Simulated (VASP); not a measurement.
# Nb (Fm-3m) in VASP: notebook, part 2 of 2

VASP 6.6.1.

**3. Single point, PBE**

This run uses another cell than the first one, of 18.78 Å³/atom.

The input, INCAR:

```
SYSTEM = Nb
ALGO = Normal ; EDIFF = 1E-6
ENCUT = 500 ; GGA = PE
GGA_COMPAT = .False. ; ISIF = 2
ISMEAR = -1 ; LASPH = .True.
LCHARG = .True. ; LELF = .True.
LREAL = .False. ; LVHAR = .True.
LWAVE = .False. ; NBANDS = 12
NELM = 120 ; PREC = Accurate
SIGMA = 0.08
```

The input, KPOINTS:

```
k-points
0
Gamma
  16 16 16
  0 0 0
```

The input, POSCAR:

```
Nb
1.0
    0.0000000000      2.1096086022      2.1096086022
    2.1096086022      0.0000000000      2.1096086022
    2.1096086022      2.1096086022      0.0000000000
Nb
1
Direct
    0.0000000000      0.0000000000      0.0000000000
```

Potentials or basis: VASP PAW PBE potentials, release 64 (Nb_sv).

The run is started by

```console
> cat potpaw_PBE.64/Nb_sv/POTCAR > POTCAR
> mpirun -np 1 vasp_std > vasp.out
```

OUTCAR:

```text
SYSTEM = Nb
   EDIFF = 1E-6
   ENCUT = 500
   GGA = PE
   ISIF = 2
   ISMEAR = -1
   LASPH = .True.
   LREAL = .False.
   NELM = 120
   PREC = Accurate

 ion  position               nearest neighbor table
   1  0.000  0.000  0.000-

  LATTYP: Found a face centered cubic cell.
 ALAT       =     4.2192172044

  Lattice vectors:

 A1 = (   0.0000000000,   2.1096086022,   2.1096086022)
 A2 = (   2.1096086022,   0.0000000000,   2.1096086022)
[... 539 lines left out ...]
     12      26.3644      0.00000

 [... further k-points ...]

------------------------ aborting loop because EDIFF is reached ----------------------------------------

  FORCE on cell =-STRESS in cart. coord.  units (eV):
  Direction    XX          YY          ZZ          XY          YZ          ZX
  --------------------------------------------------------------------------------------
  -------------------------------------------------------------------------------------
  Total       -0.0438552     -0.0438552     -0.0438552      0.0000000      0.0000000      0.0000000
  in kB       -3.7419359     -3.7419359     -3.7419359      0.0000000      0.0000000      0.0000000
  external PRESSURE =      -3.7419359 kB  Pullay stress =       0.0000000 kB

 VOLUME and BASIS-vectors are now :
 -----------------------------------------------------------------------------
  energy-cutoff  :      500.00
  volume of cell :       18.78
      direct lattice vectors                 reciprocal lattice vectors
     0.000000000  2.109608602  2.109608602    -0.237010789  0.237010789  0.237010789
     2.109608602  0.000000000  2.109608602     0.237010789 -0.237010789  0.237010789
     2.109608602  2.109608602  0.000000000     0.237010789  0.237010789 -0.237010789

 POSITION                                       TOTAL-FORCE (eV/Angst)
 -----------------------------------------------------------------------------------
      0.00000      0.00000      0.00000         0.000000     -0.000000      0.000000
 -----------------------------------------------------------------------------------
    total drift:                                0.000000      0.000000     -0.000000

  FREE ENERGIE OF THE ION-ELECTRON SYSTEM (eV)
  ---------------------------------------------------
  free  energy   TOTEN  =        -9.9090780614 eV

  energy  without entropy=       -9.8767663626  energy(sigma->0) =       -9.89292221
```

stdout:

```text
POSCAR found type information on POSCAR Nb
 POSCAR found :  1 types and       1 ions
 scaLAPACK will be used
 LDA part: xc-table for (Slater+PW92), standard interpolation
 POSCAR, INCAR and KPOINTS ok, starting setup
 FFT: planning ... GRIDC
 FFT: planning ... GRID_SOFT
 FFT: planning ... GRID
 WAVECAR not read
 entering main loop
```

Run time: 30 s. Hardware: 1 thread of Intel Xeon 8481C, shared host; peak memory 0.16 GiB.

What came out:

```yaml
Free_energy: -9.9091 eV
Pressure: -0.4 GPa
Band_gap_on_the_k_mesh: zero (an odd number of electrons rules out a gap without spin polarisation)
```

Levels at points of the mesh, in eV from the Fermi level:
```csv
k point,band 2,band 3,band 4,band 5,band 6,band 7,band 8,band 9,band 10,band 11
"(0.00, 0.00, 0.00)",-30.19,-30.19,-30.19,-6.23,0.10,0.10,0.10,2.69,2.69,11.82
"(0.50, 0.00, 0.00)",-31.37,-30.34,-30.34,-3.83,-0.08,-0.08,1.36,4.65,4.65,10.44
"(0.50, 0.50, 0.00)",-31.29,-30.61,-30.61,-4.05,-3.32,3.58,4.63,5.21,5.21,11.25
```

**4. Relaxation of cell and atoms, PBE, target pressure 390 GPa, at which the enthalpy is minimised**

The input, INCAR:

```
SYSTEM = Nb
PREC = Accurate
ENCUT = 500
EDIFF = 1E-7
ISMEAR = -1
SIGMA = 0.08
LREAL = .FALSE.
LASPH = .TRUE.
NELM = 120
ALGO = Normal
ISIF = 3
LWAVE = .FALSE.
LCHARG = .FALSE.
GGA = PE
IBRION = 2
NSW = 32
EDIFFG = -0.005
PSTRESS = 3900.0
GGA_COMPAT = .FALSE.
NELMIN = 4
```

The input, KPOINTS:

```
Automatic mesh
0
G
  20 20 20
  0 0 0
```

The input, POSCAR:

```
Nb
1.0
    0.0000000000      1.6649135526      1.6649135526
    1.6649135526      0.0000000000      1.6649135526
    1.6649135526      1.6649135526      0.0000000000
Nb
1
Direct
    0.0000000000      0.0000000000      0.0000000000
```

The run is started by

```console
> cat potpaw_PBE.64/Nb_sv/POTCAR > POTCAR
> mpirun -np 1 vasp_std > vasp.out
```

Wall time 60 s (1 thread of Intel Xeon (Emerald Rapids), shared host); peak memory 0.15 GiB.

Results (log left out):

```yaml
Free_energy: -3.1635 eV
Relaxed_volume: 9.25 Å³/atom
Relaxed_cell: a = 2.356 Å, b = 2.356 Å, c = 2.356 Å, α = 60.00°, β = 60.00°, γ = 60.00°
Space_group_after_relaxing_to_0.1_Å: Fm-3m (No. 225)
Energy_change_on_relaxing_the_run_minimises_the_enthalpy: -39.6 meV/atom
Ionic_steps: 3
Pressure_after_relaxing: 390.0 GPa
Band_gap_on_the_k_mesh: zero (an odd number of electrons rules out a gap without spin polarisation)
```

The path:
```tsv
step	energy change (eV)	largest force (eV/Å)	pressure (GPa)	volume (Å³)
1	0.0000	0.0000	392.23	9.23
2	-0.4104	0.0000	369.02	9.40
3	-0.0396	0.0000	389.98	9.25
```

Final structure:
```
CELL_PARAMETERS angstrom
0.00000 1.66589 1.66589
1.66589 0.00000 1.66589
1.66589 1.66589 0.00000
ATOMIC_POSITIONS crystal
Nb 0.00000 0.00000 0.00000
```

Levels at points of the mesh, in eV from the Fermi level:
| k point | band 4 | band 5 | band 6 | band 7 | band 8 | band 9 |
| --- | --- | --- | --- | --- | --- | --- |
| (0.00, 0.00, 0.00) | -27.72 | -4.91 | -1.46 | -1.46 | -1.46 | 4.95 |
| (0.50, 0.00, 0.00) | -28.70 | -7.12 | -2.09 | -2.09 | 6.71 | 10.08 |
| (0.50, 0.50, 0.00) | -30.60 | -9.93 | -9.04 | 10.18 | 11.73 | 11.73 |

Caveat: the cell is relaxed towards a set pressure, so the run minimises the enthalpy, not the energy.

**5. The runs side by side**

```tsv
task	cell	k mesh	gap on the mesh (eV)	pressure (GPa)
single point	a = 2.355 Å, angles 60.0°, 1 atom	20 × 20 × 20	none	391.4
single point	a = 2.983 Å, angles 60.0°, 1 atom	16 × 16 × 16	none	-0.4
relaxation of cell and atoms	relaxed to 390 GPa from a = 2.355 Å, angles 60.0°, 1 atom	20 × 20 × 20	none	390.0
```

Alike in all rows: level PBE; potentials or basis VASP PAW PBE potentials, release 64 (Nb_sv); no spin polarisation; cutoff (eV) 500; smearing fermi-dirac 0.08 eV.

Caveats: the cell stands under pressure (at least some runs); the cell is relaxed towards a set pressure, so the run minimises the enthalpy, not the energy (at least some runs).

Absolute energies hang on the potentials; compare differences alone.
